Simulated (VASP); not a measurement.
# YTl (P4/mmm) in VASP: electric field gradients with LDA

Aim: the electric field gradients of YTl with LDA.

Program: VASP 6.6.1. These are calculated values, not measurements. Logs are shortened: lines on timing, memory, paths and dates and some standing lists are left out, and cuts for length are marked.

### 1 The cell of the first run

The structure is tetragonal, space group P4/mmm (No. 123). The conventional cell has a = 3.751 Å, b = 3.751 Å, c = 3.713 Å, α = 90.00°, β = 90.00°, γ = 90.00°. Y (site symmetry 4/mmm) has 8 Tl at 3.24 Å and 6 Y at 3.71 to 3.75 Å within 4.3 Å. Within 4.3 Å of Tl (site symmetry 4/mmm) lie 8 Y at 3.24 Å and 6 Tl at 3.71 to 3.75 Å.

### 2 Electric field gradients, LDA (zz strain of -1 %)

INCAR reads:

```
  PREC = Accurate
  ENCUT = 400
  EDIFF = 1E-8
  ISMEAR = -1
  SIGMA = 0.08
  LREAL = False
  LASPH = True
  NELM = 120
  ALGO = Normal
  ISIF = 2
  LWAVE = False
  LCHARG = False
  GGA = CA
  LEFG = True
  NBANDS = 19
  GGA_COMPAT = False
```

KPOINTS reads:

```
regular mesh
0
Gamma
  11 11 11
```

POSCAR reads:

```
YTl
1.0
    3.7510000000      0.0000000000      0.0000000000
    0.0000000000      3.7510000000      0.0000000000
    0.0000000000      0.0000000000      3.7134900000
Y Tl
1 1
Direct
    0.5000000000      0.5000000000      0.5000000000
    0.0000000000      0.0000000000      0.0000000000
```

Potentials or basis: VASP PAW LDA potentials, release 64 (Y_sv, Tl_d).

On the command line:

```bash
$ cat potpaw_LDA.64/Y_sv/POTCAR potpaw_LDA.64/Tl_d/POTCAR > POTCAR
$ mpirun -np 1 vasp_std > vasp.out
```

OUTCAR:

```text
PREC = Accurate
   ENCUT = 400
   EDIFF = 1E-8
   ISMEAR = -1
   LREAL = False
   LASPH = True
   NELM = 120
   ISIF = 2
   GGA = CA

 ion  position               nearest neighbor table
   1  0.500  0.500  0.500-   2 3.24   2 3.24   2 3.24   2 3.24   2 3.24   2 3.24   2 3.24   2 3.24

   2  0.000  0.000  0.000-   1 3.24   1 3.24   1 3.24   1 3.24   1 3.24   1 3.24   1 3.24   1 3.24

  LATTYP: Found a simple tetragonal cell.
 ALAT       =     3.7510000000
 C/A-ratio  =     0.9900000000

  Lattice vectors:

 A1 = (   3.7510000000,   0.0000000000,   0.0000000000)
 A2 = (   0.0000000000,   3.7510000000,   0.0000000000)
 A3 = (   0.0000000000,   0.0000000000,   3.7134900000)

Analysis of symmetry for initial positions (statically):
=====================================================================
 Subroutine PRICEL returns:
 Original cell was already a primitive cell.

 Routine SETGRP: Setting up the symmetry group for a
 simple tetragonal supercell.

 Subroutine GETGRP returns: Found 16 space group operations
 (whereof 16 operations were pure point group operations)
 out of a pool of 16 trial point group operations.

The static configuration has the point symmetry D_4h.

Analysis of symmetry for dynamics (positions and initial velocities):
=====================================================================
 Subroutine PRICEL returns:
 Original cell was already a primitive cell.

 Routine SETGRP: Setting up the symmetry group for a
 simple tetragonal supercell.

 Subroutine GETGRP returns: Found 16 space group operations
 (whereof 16 operations were pure point group operations)
 out of a pool of 16 trial point group operations.

The dynamic configuration has the point symmetry D_4h.

 Subroutine INISYM returns: Found 16 space group operations
 (whereof 16 operations are pure point group operations),
 and found     1 'primitive' translations

----------------------------------------------------------------------------------------

                                     Primitive cell

  volume of cell :      52.2488

  direct lattice vectors                    reciprocal lattice vectors
     3.751000000  0.000000000  0.000000000     0.266595575  0.000000000  0.000000000
     0.000000000  3.751000000  0.000000000     0.000000000  0.266595575  0.000000000
     0.000000000  0.000000000  3.713490000     0.000000000  0.000000000  0.269288459

  length of vectors
     3.751000000  3.751000000  3.713490000     0.266595575  0.266595575  0.269288459

  position of ions in fractional coordinates (direct lattice)
     0.500000000  0.500000000  0.500000000
     0.000000000  0.000000000  0.000000000

  ion indices of the primitive-cell ions
   primitive index   ion index
                 1           1
                 2           2

----------------------------------------------------------------------------------------

 KPOINTS: regular mesh

Automatic generation of k-mesh.
 Grid dimensions read from file:
 generate k-points for:   11   11   11

 Generating k-lattice:

  Cartesian coordinates                     Fractional coordinates (reciprocal lattice)
     0.024235961  0.000000000  0.000000000     0.090909091  0.000000000  0.000000000
     0.000000000  0.024235961  0.000000000     0.000000000  0.090909091  0.000000000
     0.000000000  0.000000000  0.024480769     0.000000000  0.000000000  0.090909091

  Length of vectors
     0.024235961  0.024235961  0.024480769

  Shift w.r.t. Gamma in fractional coordinates (k-lattice)
     0.000000000  0.000000000  0.000000000

 Subroutine IBZKPT returns following result:
 ===========================================

 Found    126 irreducible k-points:

 Following reciprocal coordinates:
            Coordinates               Weight
  0.000000  0.000000  0.000000      1.000000
  0.090909  0.000000  0.000000      4.000000
  0.181818  0.000000  0.000000      4.000000
  0.272727  0.000000  0.000000      4.000000
  0.363636  0.000000  0.000000      4.000000
  0.454545  0.000000  0.000000      4.000000
[... 16 lines left out ...]
  0.090909  0.000000  0.090909      8.000000
  0.181818  0.000000  0.090909      8.000000
 [... further k-points ...]
   k-points           NKPTS =    126   k-points in BZ     NKDIM =    126   number of bands    NBANDS=     19
   number of dos      NEDOS =    301   number of ions     NIONS =      2
   total plane-waves  NPLWV =  13824
   dimension x,y,z NGX =    24 NGY =   24 NGZ =   24
   dimension x,y,z NGXF=    48 NGYF=   48 NGZF=   48
   ions per type =               1   1
   NGX,Y,Z   is equivalent  to a cutoff of  10.64, 10.64, 10.74 a.u.
   NGXF,Y,Z  is equivalent  to a cutoff of  21.27, 21.27, 21.49 a.u.
 SYSTEM =  unknown system
   PREC   = accura    normal or accurate (medium, high low for compatibility)
   ISTART =      0    job   : 0-new  1-cont  2-samecut
   ICHARG =      2    charge: 1-file 2-atom 10-const
   ISPIN  =      1    spin polarized calculation?
   LNONCOLLINEAR =      F non collinear calculations
   LSORBIT =      F    spin-orbit coupling
   LASPH  =      T    aspherical Exc in radial PAW
   ENCUT  =  400.0 eV  29.40 Ry    5.42 a.u.   6.12  6.12  6.06*2*pi/ulx,y,z
   NELM   =    120;   NELMIN=  2; NELMDL= -5     # of ELM steps
   EDIFF  = 0.1E-07   stopping-criterion for ELM
   LREAL  =      F    real-space projection
   EDIFFG = 0.1E-06   stopping-criterion for IOM
   NSW    =      0    number of steps for IOM
   IBRION =     -1    ionic relax: 0-MD 1-quasi-New 2-CG
   NFREE  =      0    steps in history (QN), initial steepest desc. (CG)
   ISIF   =      2    stress and relaxation
   ISYM   =      2    0-nonsym 1-usesym 2-fastsym
   POTIM  = 0.5000    time-step for ionic-motion
   TEBEG  =    0.0;   TEEND  =   0.0 temperature during run
   PSTRESS=    0.0 pullay stress
   NELECT =      24.0000    total number of electrons
   NUPDOWN=      -1.0000    fix difference up-down
   EMIN   =  10.00;   EMAX   =-10.00  energy-range for DOS
   EFERMI =   0.00;   METHOD = LEGACY
   ISMEAR =    -1;   SIGMA  =   0.08  broadening in eV -4-tet -1-fermi 0-gaus
   EFERMI_NEDOS =   21; number of points for ismear=-14 and -15
   IALGO  =     38    algorithm
   IMIX   =      4    mixing-type and parameters
     AMIX     =   0.40;   BMIX     =  1.00
     AMIX_MAG =   1.60;   BMIX_MAG =  1.00
  volume/ion in A,a.u.               =      26.12       176.30
  Fermi-wavevector in a.u.,A,eV,Ry     =   1.263145  2.386997 21.708566  1.595535
  Thomas-Fermi vector in A             =   2.396517
   LORBIT       =      0    0 simple, 1 ext, 2 COOP (PROOUT), +10 PAW based schemes
   GGA     = CA    functional components
   LHFCALC =     F    Hartree Fock is set to
   AEXX    =    0.0000 exact exchange contribution
   IVDW    =     0    specifies the selected vdW correction
   LEPSILON=     F    determine dielectric tensor
   LRPA    =     F    only Hartree local field effects (RPA)
 non-spin polarized calculation
  energy-cutoff  :      400.00
  volume of cell :       52.25
 maximum number of plane-waves:       962
   NGX = 13   NGY = 13   NGZ = 13

 number of electron      23.9999983 magnetization

 Free energy of the ion-electron system (eV)
  ---------------------------------------------------
  ext. energy  EPLUGINS =         0.00000000
  ---------------------------------------------------
  free energy    TOTEN  =       -10.90024649 eV

  energy without entropy =      -10.87282323  energy(sigma->0) =      -10.88653486

 E-fermi :   6.0054     XC(G=0): -10.7853

 val. band max:        5.9962850211   @ k =   0.0000   0.0000   0.4545
 cond. band min:       6.0155652597   @ k =   0.4545   0.0000   0.1818
 fundamental gap:      0.0192802386
 Fermi energy:         6.0053894265

 k-point     1 :       0.0000    0.0000    0.0000
  band No.  band energies     occupation
      1     -36.7782      2.00000
      2     -16.8236      2.00000
      3     -16.8236      2.00000
      4     -16.8095      2.00000
      5      -5.7480      2.00000
      6      -5.7386      2.00000
[... 11 lines left out ...]
     18       9.5326      0.00000
     19      11.6341      0.00000

 k-point     2 :       0.0909    0.0000    0.0000
  band No.  band energies     occupation
      1     -36.7771      2.00000
      2     -16.8427      2.00000
      3     -16.8224      2.00000
      4     -16.8084      2.00000
      5      -5.7429      2.00000
      6      -5.7175      2.00000
[... 476 lines left out ...]
 k-point    24 :       0.1818    0.0000    0.0909
  band No.  band energies     occupation
      1     -36.7730      2.00000
      2     -16.8917      2.00000
      3     -16.8251      2.00000
      4     -16.8177      2.00000
      5      -5.7150      2.00000
      6      -5.6482      2.00000
[... 11 lines left out ...]
     18      11.4971      0.00000
     19      14.1556      0.00000

 [... further k-points ...]

------------------------ aborting loop because EDIFF is reached ----------------------------------------

  FORCE on cell =-STRESS in cart. coord.  units (eV):
  Direction    XX          YY          ZZ          XY          YZ          ZX
  --------------------------------------------------------------------------------------
  -------------------------------------------------------------------------------------
  Total       -0.7911536     -0.7911536     -0.7431656      0.0000000     -0.0000000      0.0000000
  in kB      -24.2602359    -24.2602359    -22.7887130      0.0000000     -0.0000000      0.0000000
  external PRESSURE =     -23.7697283 kB  Pullay stress =       0.0000000 kB

 VOLUME and BASIS-vectors are now :
 -----------------------------------------------------------------------------
  energy-cutoff  :      400.00
  volume of cell :       52.25
      direct lattice vectors                 reciprocal lattice vectors
     3.751000000  0.000000000  0.000000000     0.266595575  0.000000000  0.000000000
     0.000000000  3.751000000  0.000000000     0.000000000  0.266595575  0.000000000
     0.000000000  0.000000000  3.713490000     0.000000000  0.000000000  0.269288459

 POSITION                                       TOTAL-FORCE (eV/Angst)
 -----------------------------------------------------------------------------------
      1.87550      1.87550      1.85675         0.000000      0.000000      0.000000
      0.00000      0.00000      0.00000         0.000000      0.000000      0.000000
 -----------------------------------------------------------------------------------
    total drift:                                0.000000      0.000000     -0.000000

  FREE ENERGIE OF THE ION-ELECTRON SYSTEM (eV)
  ---------------------------------------------------
  free  energy   TOTEN  =       -10.9002464861 eV

  energy  without entropy=      -10.8728232293  energy(sigma->0) =      -10.88653486

 Electric field gradients (V/A^2)
---------------------------------------------------------------------
 ion       V_xx      V_yy      V_zz      V_xy      V_xz      V_yz
---------------------------------------------------------------------
   1       0.310     0.310    -0.619    -0.000    -0.000     0.000
   2      -4.417    -4.417     8.833    -0.000     0.000    -0.000
---------------------------------------------------------------------

 Electric field gradients after diagonalization (V/A^2)
 (convention: |V_zz| > |V_xx| > |V_yy|)
----------------------------------------------------------------------
 ion       V_xx      V_yy      V_zz     asymmetry (V_yy - V_xx)/ V_zz
----------------------------------------------------------------------
   1       0.310     0.310    -0.619       0.000
   2      -4.417    -4.417     8.833       0.000
----------------------------------------------------------------------

           NMR quadrupolar parameters

 Cq : quadrupolar parameter    Cq=e*Q*V_zz/h
 eta: asymmetry parameters     (V_yy - V_xx)/ V_zz
 Q  : nuclear electric quadrupole moment in mb (millibarn)
----------------------------------------------------------------------
 ion       Cq(MHz)       eta       Q (mb)
----------------------------------------------------------------------
   1      -0.001       0.000       1.000
   2       0.021       0.000       1.000
----------------------------------------------------------------------
```

Run time: 35 s. Hardware: 1 thread of Intel Xeon (Emerald Rapids), shared host; peak memory 0.21 GiB.

Results:

```
Free energy                             : -10.9002 eV
Pressure                                : -2.4 GPa
Band gap on the k mesh                  : zero (bands 12 and 13 overlap by 2.20 eV)
Largest electric field gradient by atom : Y -0.6; Tl +8.8 V/Å²
```

Stress tensor (GPa, compression positive):
```
-2.43  0.00  0.00
 0.00 -2.43  0.00
 0.00  0.00 -2.28
```

Levels at points of the mesh, in eV from the Fermi level:
| k point | band 10 | band 11 | band 12 | band 13 | band 14 | band 15 |
| --- | --- | --- | --- | --- | --- | --- |
| (0.00, 0.00, 0.00) | -9.11 | -0.15 | -0.14 | 3.04 | 3.04 | 3.23 |

Electric field gradients, principal values (V/Å²):
| atom | least | middle | greatest (by size) |
| --- | --- | --- | --- |
| 1 Y | 0.310 | 0.310 | -0.619 |
| 2 Tl | -4.417 | -4.417 | 8.833 |

Caveat: the cell differs from its parent crystal (zz strain of -1 %); without QUAD_EFG the Cq values of the log hold for a quadrupole moment of 1 mb, not for the nuclei; spin-orbit coupling is left out, which moves the levels of the heavy elements.
